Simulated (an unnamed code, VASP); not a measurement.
## ZnS in VASP and in the unnamed code

```
CELL_PARAMETERS angstrom
3.75215 0.00000 0.00000
-1.87608 3.24946 0.00000
0.00000 0.00000 18.90373
ATOMIC_POSITIONS crystal
Zn 0.00000 0.00000 0.00003
Zn 0.00000 0.00000 0.50003
Zn 0.33333 0.66667 0.17181
Zn 0.66667 0.33333 0.67181
Zn 0.66667 0.33333 0.33328
Zn 0.33333 0.66667 0.83328
S 0.00000 0.00000 0.12511
S 0.00000 0.00000 0.62511
S 0.33333 0.66667 0.29164
S 0.66667 0.33333 0.79164
S 0.66667 0.33333 0.45813
S 0.33333 0.66667 0.95813
```

Alike in both runs: task single point; functional PBEsol; k mesh 9 × 9 × 2; occupations gaussian, width 0.05 eV; no spin polarisation.

|  | VASP | unnamed code |
| --- | --- | --- |
| version | VASP 6.6.1 | unnamed code |
| potentials or method | VASP PAW PBE potentials, release 64 (Zn, S) | scalar-relativistic, plane waves, PAW |
| plane-wave cutoff (eV) | 520 | 520 |
| valence electrons in the cell | 108 | 108 |

The unnamed code gave:

- gap on the k mesh at the Fermi level (eV): 1.98
- least direct gap on the mesh (eV): 1.98
- pressure (GPa): 0.1
- traceless stress, the component that is largest in VASP (GPa): -1.61
- rms of the force components (eV/Å): 0.204

Problem. Estimate VASP's values.

Solution. gap on the k mesh at the Fermi level (eV): 1.99; least direct gap on the mesh (eV): 1.99; pressure (GPa): 0.2; traceless stress, the component that is largest in VASP (GPa): -1.62; rms of the force components (eV/Å): 0.206.

VASP's potentials were made for PBE, not for PBEsol. Atom by atom the forces differ by 0.002 eV/Å (rms over components).

Run times:

- unnamed code: 14 s of wall time on 4 threads of an Arm Neoverse V1, started by `dft run input.yaml --threads 4 --pin off --max-ram 8192MiB --backend cpu --events-out ev --progress --plain --runs-dir out`.

Each time is that of a single run on a shared host, so it is rough. A run may also have computed things that aren't shown. The unnamed code was a development build.
